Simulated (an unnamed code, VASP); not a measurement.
One calculation of NiTeS, two programs

File POSCAR:

```
NiTeS
1.0
    3.5267226781      0.0000000000      0.0000000000
   -1.7633613391      3.0542314314      0.0000000000
    0.0000000000      0.0000000000     29.7671978272
Ni S Te
1 1 1
Direct
    0.0000000000      0.0000000000      0.3065674634
    0.3333333333      0.6666666667      0.3433733830
    0.6666666667      0.3333333333      0.2570978395
```

File INCAR.step1:

```
ALGO = Normal
DIPOL = 0.5 0.5 0.302
EDIFF = 1E-4
ENCUT = 520
GGA = PE
IDIPOL = 3
ISMEAR = -1
LASPH = True
LCHARG = False
LDIPOL = True
LREAL = False
LWAVE = True
NBANDS = 18
NELM = 60
PREC = Accurate
SIGMA = 0.02
```

File INCAR.step2:

```
ALGO = Normal
DIPOL = 0.5 0.5 0.302
EDIFF = 1E-6
ENCUT = 520
IDIPOL = 3
ISIF = 2
ISMEAR = -1
ISTART = 1
LASPH = True
LCHARG = False
LDIPOL = True
LMIXTAU = True
LREAL = False
LWAVE = False
METAGGA = R2SCAN
NBANDS = 18
NELM = 60
PREC = Accurate
SIGMA = 0.02
```

The input KPOINTS:

```
k-points
0
Gamma
  12 12 1
```

Input for the unnamed code:

```yaml
crystal:
  lattice:
    - [3.5267226781, 0.0, 0.0]
    - [-1.7633613391, 3.0542314314, 0.0]
    - [0.0, 0.0, 29.7671978272]
  atoms:
    - { symbol: Ni, position: [0.0, 0.0, 0.3065674634] }
    - { symbol: S, position: [0.3333333333, 0.6666666667, 0.343373383] }
    - { symbol: Te, position: [0.6666666667, 0.3333333333, 0.2570978395] }
  periodic: [true, true, false]
kpoints:
  mp_grid: { grid: [12, 12, 1] }
  band_path:
    path:
      - [0.0, 0.0, 0.0]
      - [0.5, 0.0, 0.0]
      - [0.3333333333, 0.3333333333, 0.0]
      - [0.2, 0.0, 0.0]
    npoints: 1
hamiltonian:
  xc: r2scan
scf:
  occupations: { method: fermi_dirac, width: 0.02 }
  n_extra_bands: 4
output:
  forces: true
  stress: true
  eigenvalues: true
```

Alike in both runs: task single point; functional r2SCAN; k mesh 12 × 12 × 1; occupations fermi-dirac, width 0.02 eV; no spin polarisation.

|  | VASP | unnamed code |
| --- | --- | --- |
| version | VASP 6.6.1 | unnamed code |
| potentials or method | VASP PAW PBE potentials, release 64 (Ni, S, Te) | plane waves, PAW |
| plane-wave cutoff (eV) | 520 | 500 |
| valence electrons in the cell | 22 | 40 |

```csv
,VASP,unnamed code,unnamed code less VASP
rms of the force components (eV/Å),0.017,0.000,-0.0166
```

VASP's potentials were made for PBE, not for r2SCAN. Atom by atom the forces differ by 0.017 eV/Å (rms over components). With one functional, cell and mesh, what is left measures potentials, basis and numerics. VASP's potentials hold 22 valence electrons a cell and the unnamed code's 40, so a difference there can come from the potentials and not from the codes.

Spin-orbit coupling is off throughout.

Time and hardware:

- unnamed code: 24 s of wall time on 2 threads of an Arm Neoverse V2, started by `dft run input.yaml --threads 2 --pin off --max-ram 2764MiB --backend cpu --events-out ev --progress --plain --runs-dir out`.

Each run was timed once on a shared host, so it is rough. A run may also have computed things that aren't shown. The unnamed code was a development build. These times show the scale of the cost.
